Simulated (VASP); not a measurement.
A run of VASP 6.6.1:

INCAR

```
PREC = Accurate ; ENCUT = 500
EDIFF = 1E-7 ; ISMEAR = 0
SIGMA = 0.2 ; LREAL = F
LASPH = T ; NELM = 200
ALGO = Normal ; ISIF = 3
LWAVE = F ; LCHARG = F
GGA = PE ; IBRION = 2
NSW = 36 ; EDIFFG = -0.08
GGA_COMPAT = F ; NELMIN = 4
LMAXMIX = 6
```

Contents of KPOINTS:

```
regular mesh
0
Gamma
  6 6 6
```

File POSCAR:

```
LaH
1.0
    0.0000000000      2.9400273000      2.9400273000
    2.9400273000      0.0000000000      2.9400273000
    2.9400273000      2.9400273000      0.0000000000
La H
1 1
Direct
    0.0000000000      0.0000000000      0.0000000000
    0.2500000000      0.2500000000      0.2500000000
```

Potentials or basis: VASP PAW PBE potentials, release 64 (La, H).

Command:

```bash
$ cat potpaw_PBE.64/La/POTCAR potpaw_PBE.64/H/POTCAR > POTCAR
$ mpirun -np 1 vasp_std > vasp.out
```

Hardware: 1 thread of Intel Xeon 8481C (shared host).

**Question.** How long does it take, and how much memory?

**Answer.** Run time: 35 s on 1 thread of Intel Xeon 8481C (shared host), peak memory 0.18 GiB. Counts: scf iterations 33, k points 16, ion steps 3.
